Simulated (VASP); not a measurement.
## Sc: single point with PBEsol

Crystal: Sc.

```
CELL_PARAMETERS angstrom
5.42967 0.00000 0.00000
-2.71483 4.70223 0.00000
0.00000 0.00000 3.04401
ATOMIC_POSITIONS crystal
Sc 0.00000 0.00000 0.50000
```

This isn't the form of Sc at room conditions, which is hcp.

| Quantity | Value |
| --- | --- |
| Program | VASP 6.6.1 |
| Task | single point |
| Functional | PBEsol |
| Potentials or basis | VASP PAW PBE potentials, release 64 (Sc_sv) |
| Cutoff | 500 eV |
| k mesh | 5 × 5 × 8 |
| Occupations | methfessel-paxton, width 0.1 eV |
| Spin | no spin polarisation |
| Dipole correction | no |
| Further INCAR settings | ALGO = Normal; EDIFF = 1e-06; NBANDS = 12 |

```yaml
Pressure: -3.4 GPa
Band_gap_on_the_k_mesh: zero (an odd number of electrons rules out a gap without spin polarisation)
```

Stress tensor (GPa, compression positive):
```
-3.45  0.00  0.00
 0.00 -3.45  0.00
 0.00  0.00 -3.35
```

Levels at points of the mesh, in eV from the Fermi level:
```
           k point  band 3  band 4  band 5  band 6  band 7  band 8  band 9  band 10
(0.00, 0.00, 0.00)  -29.45  -28.68   -2.85   -0.32    0.40    0.40    2.15     2.15
(0.00, 0.00, 0.50)  -29.41  -29.06    0.00    0.00    0.77    1.02    1.02     1.27
```

Wall time 17 s on 1 thread of AMD EPYC 7R13 Processor (Zen 3) (shared host), peak memory 0.15 GiB.

Caveat: the cell stands under tension; the PAW data sets were made with another functional, which shifts forces and pressure a little.
